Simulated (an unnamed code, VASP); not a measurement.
## AlRu in VASP and in the unnamed code

Contents of POSCAR:

```
AlRu
1.0
    3.1167077348      0.0000000000      0.0000000000
    0.0000000000      3.1167077348      0.0000000000
    0.0000000000      0.0000000000      3.1167077348
Al Ru
1 1
Direct
    0.0000000000      0.0000000000      0.0000000000
    0.5000000000      0.5000000000      0.5000000000
```

INCAR.step1

```
  ALGO = Normal
  EDIFF = 1E-4
  ENCUT = 520
  GGA = PE
  ISMEAR = 0
  LASPH = True
  LCHARG = False
  LREAL = False
  LWAVE = True
  NBANDS = 16
  NELM = 60
  PREC = Accurate
  SIGMA = 0.1
```

File INCAR.step2:

```
  ALGO = Normal
  EDIFF = 1E-6
  ENCUT = 520
  ISIF = 2
  ISMEAR = 0
  ISTART = 1
  LASPH = True
  LCHARG = False
  LMIXTAU = True
  LREAL = False
  LWAVE = False
  METAGGA = R2SCAN
  NBANDS = 16
  NELM = 60
  PREC = Accurate
  SIGMA = 0.1
```

Contents of KPOINTS:

```
k-points
0
Gamma
  18 18 18
```

Input for the unnamed code:

```yaml
crystal:
  lattice:
    - [3.1167077348, 0.0, 0.0]
    - [0.0, 3.1167077348, 0.0]
    - [0.0, 0.0, 3.1167077348]
  atoms:
    - { symbol: Al, position: [0.0, 0.0, 0.0] }
    - { symbol: Ru, position: [0.5, 0.5, 0.5] }
basis:
  ecutwfc: 500
kpoints:
  mp_grid: { grid: [18, 18, 18] }
hamiltonian:
  xc: r2scan
scf:
  occupations: { method: gaussian, width: 0.1 }
output:
  forces: true
  stress: true
  eigenvalues: true
  write_density: true
  write_potential: true
  elf: true
  volumetric_format: npy
```

Change from the starting cell: equal strain along all axes, cell held, atoms relaxed: +4.5 %.

Alike in both runs: task single point; functional r2SCAN; k mesh 18 × 18 × 18; occupations gaussian, width 0.1 eV; no spin polarisation.

```csv
,VASP,unnamed code
version,VASP 6.6.1,unnamed code
potentials or method,"VASP PAW PBE potentials, release 64 (Al, Ru_pv)","scalar-relativistic, plane waves, PAW"
plane-wave cutoff (eV),520,500
valence electrons in the cell,17,19
```

|  | VASP | unnamed code | unnamed code less VASP |
| --- | --- | --- | --- |
| gap on the k mesh at the Fermi level (eV) | none | none | - |
| pressure (GPa) | -21.9 | -21.9 | +0.05 |

VASP's potentials were made for PBE, not for r2SCAN. A gap of «none» marks a metal or a gap that the smearing closes. VASP's potentials hold 17 valence electrons a cell and the unnamed code's 19, so a difference there can come from the potentials and not from the codes.

Cost of the runs:

- unnamed code: 12 s of wall time on 1 thread of an Arm Neoverse V2, started by `dft run input.yaml --threads 1 --pin off --max-ram 2560MiB --backend cpu --events-out ev --progress --plain --runs-dir out`.

Each time is that of a single run on a shared host, so it is rough. A time includes anything else that the run computed. The unnamed code was a development build.
